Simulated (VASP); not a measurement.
Set up this calculation in VASP 6.6.1, as the native input.

```
Task                   : single point
Functional             : PBE
Potentials or basis    : VASP PAW PBE potentials, release 64 (Fe)
Cutoff                 : 520 eV
k mesh                 : 26 × 26 × 26
Occupations            : fermi-dirac, width 0.1 eV
Spin                   : no spin polarisation
Dipole correction      : no
Further INCAR settings : ALGO = Normal; EDIFF = 1e-06; NBANDS = 10
```

The structure of Fe lies in POSCAR:

```
Fe
1.0
    0.0000000000      1.7022132050      1.7022132050
    1.7022132050      0.0000000000      1.7022132050
    1.7022132050      1.7022132050      0.0000000000
Fe
1
Direct
    0.0000000000      0.0000000000      0.0000000000
```

This cell differs from its parent crystal: volume scaled by 0.96.

The input as run:

INCAR

```
PREC = Accurate ; ENCUT = 520
EDIFF = 1E-6 ; ISMEAR = -1
SIGMA = 0.1 ; LREAL = False
LASPH = True ; NELM = 60
ALGO = Normal ; ISIF = 2
LWAVE = False ; LCHARG = False
GGA = PE ; NBANDS = 10
```

KPOINTS

```
Automatic mesh
0
Gamma
  26 26 26
```

Potentials or basis: VASP PAW PBE potentials, release 64 (Fe).

The run is started by

```sh
$ cat potpaw_PBE.64/Fe/POTCAR > POTCAR
$ mpirun -np 1 vasp_std > vasp.out
```

It gave:

```
Pressure               : 12.0 GPa
Band gap on the k mesh : zero (band 4 reaches 8.57 eV, above the bottom of band 5 at 6.34 eV)
```

Caveat: the run has no spin polarisation.

Run time: 47 s on 1 thread of Intel(R) Xeon(R) Platinum 8259CL CPU @ 2.50GHz (Skylake/Cascade Lake), on a shared host, peak memory 0.16 GiB.
